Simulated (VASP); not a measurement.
A run of VASP 6.6.1 is set up as follows.

INCAR

```
ALGO     = Normal         # electronic algorithm
DIPOL    = 0.5 0.5 0.500
EDIFF    = 1E-6           # SCF threshold, eV
ENCUT    = 520            # plane-wave cutoff, eV
GGA_COMPAT= F            
IDIPOL   = 3            
ISIF     = 2              # what is computed and relaxed
ISMEAR   = 0              # smearing method
LASPH    = T              # aspherical terms in the spheres
LCHARG   = F              # write CHGCAR
LDIPOL   = T            
LREAL    = F              # projectors in reciprocal space
LWAVE    = F              # write WAVECAR
NBANDS   = 11             # bands
NELM     = 120            # most SCF steps
NELMDL   = -8           
PREC     = Accurate       # precision mode
SIGMA    = 0.02           # smearing width, eV
```

KPOINTS

```
k-points
0
Gamma
  9 9 1
```

The input POSCAR:

```
MgO
1.0
    3.2080000000      0.0000000000      0.0000000000
   -1.6040000000      2.7782094953      0.0000000000
    0.0000000000      0.0000000000     28.0000000000
Mg O
1 1
Direct
    0.3333333333      0.6666666667      0.5101964286
    0.6666666667      0.3333333333      0.4898035714
```

Potentials or basis: VASP PAW LDA potentials, release 64 (Mg, O).

Command:

```sh
$ cat potpaw_LDA.64/Mg/POTCAR potpaw_LDA.64/O/POTCAR > POTCAR
$ mpirun -np 1 vasp_std > vasp.out
```

Problem. What does it give for the largest force?

Solution. 2.879 eV/Å.

Problem. Predict the band gap on the k mesh.

Solution. 1.60 eV, direct.

Forces on the atoms (eV/Å):
```
Mg   0.000  0.000 -2.879
O    0.000  0.000  2.879
```

Timing: the LDA single point behind this (2 atoms in its input) took 50 s of wall time on one MPI rank of Intel Xeon Platinum 8175M (Skylake/Cascade Lake). The host was shared, so the time is rough.
